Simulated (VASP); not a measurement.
Set up this calculation in VASP 6.6.1, as the native input.

| Quantity | Value |
| --- | --- |
| Task | single point |
| Functional | PBE |
| Potentials or basis | VASP PAW PBE potentials, release 64 (Mg, S) |
| Cutoff | 600 eV |
| k mesh | 8 × 8 × 8 |
| Occupations | gaussian, width 0.01 eV |
| Spin | no spin polarisation |
| Dipole correction | no |
| Further INCAR settings | ALGO = Normal; EDIFF = 1e-06; NBANDS = 11 |

The structure of MgS lies in POSCAR:

```
MgS
1.0
    0.0000000000      2.6149255153      2.6149255153
    2.6149255153      0.0000000000      2.6149255153
    2.6149255153      2.6149255153      0.0000000000
Mg S
1 1
Direct
    0.5000000000      0.5000000000      0.5000000000
    0.0000000000      0.0000000000      0.0000000000
```

The input as run:

INCAR

```
SYSTEM = MgS
PREC = Accurate
ENCUT = 600
EDIFF = 1E-6
ISMEAR = 0
SIGMA = 0.01
LREAL = .FALSE.
LASPH = .TRUE.
NELM = 120
ALGO = Normal
ISIF = 2
LWAVE = .FALSE.
LCHARG = .TRUE.
GGA = PE
LELF = .TRUE.
LVHAR = .TRUE.
NBANDS = 11
GGA_COMPAT = .FALSE.
```

KPOINTS

```
Automatic mesh
0
G
  8 8 8
  0 0 0
```

Potentials or basis: VASP PAW PBE potentials, release 64 (Mg, S).

Run with:

```bash
$ cat potpaw_PBE.64/Mg/POTCAR potpaw_PBE.64/S/POTCAR > POTCAR
$ mpirun -np 1 vasp_std > vasp.out
```

Results of the run:

The pressure is -0.3 GPa and the band gap on the k mesh is 2.74 eV (least direct gap 3.59 eV).

Run time: 14 s on 1 thread of Intel Xeon 8481C, with other jobs on the host, peak memory 0.17 GiB.
